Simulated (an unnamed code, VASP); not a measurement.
Ca in VASP and in the unnamed code

The input INCAR:

```
  ALGO = Fast
  EDIFF = 1E-6
  ENCUT = 520
  GGA = PS
  ISIF = 2
  ISMEAR = 0
  LASPH = True
  LCHARG = False
  LREAL = False
  LWAVE = False
  NBANDS = 11
  NELM = 100
  PREC = Accurate
  SIGMA = 0.15
```

File KPOINTS:

```
k-points
0
Gamma
  18 18 18
```

File POSCAR:

```
Ca
1.0
    3.4472033558      0.0000000000      0.0000000000
    0.0000000000      3.4989114061      0.0000000000
    0.0000000000      0.0000000000      3.4472033558
Ca
1
Direct
    0.0000000000      0.0000000000      0.0000000000
```

Input for the unnamed code:

```yaml
crystal:
  lattice:
    - [3.4472033558, 0.0, 0.0]
    - [0.0, 3.4989114061, 0.0]
    - [0.0, 0.0, 3.4472033558]
  atoms:
    - { symbol: Ca, position: [0.0, 0.0, 0.0] }
basis:
  ecutwfc: 420
kpoints:
  mp_grid: { grid: [18, 18, 18] }
hamiltonian:
  xc: pbesol
scf:
  occupations: { method: gaussian, width: 0.15 }
output:
  forces: true
  stress: true
  eigenvalues: true
```

Change from the starting cell: strain +0.0150 x Voigt [0, 1, 0, 0, 0, 0], atoms carried along.

Alike in both runs: task single point; functional PBEsol; k mesh 18 × 18 × 18; occupations gaussian, width 0.15 eV; no spin polarisation.

|  | VASP | unnamed code |
| --- | --- | --- |
| version | VASP 6.6.1 | unnamed code |
| potentials or method | VASP PAW PBE potentials, release 64 (Ca_sv) | scalar-relativistic, plane waves, PAW |
| plane-wave cutoff (eV) | 520 | 420 |
| valence electrons in the cell | 10 | 10 |

|  | VASP | unnamed code | unnamed code less VASP |
| --- | --- | --- | --- |
| gap on the k mesh at the Fermi level (eV) | none | none | - |
| pressure (GPa) | -0.1 | -0.1 | 0.00 |
| traceless stress, the component that is largest in VASP (GPa) | -0.57 | -0.57 | +0.001 |

VASP's potentials were made for PBE, not for PBEsol. A gap of «none» marks a metal or a gap that the smearing closes.
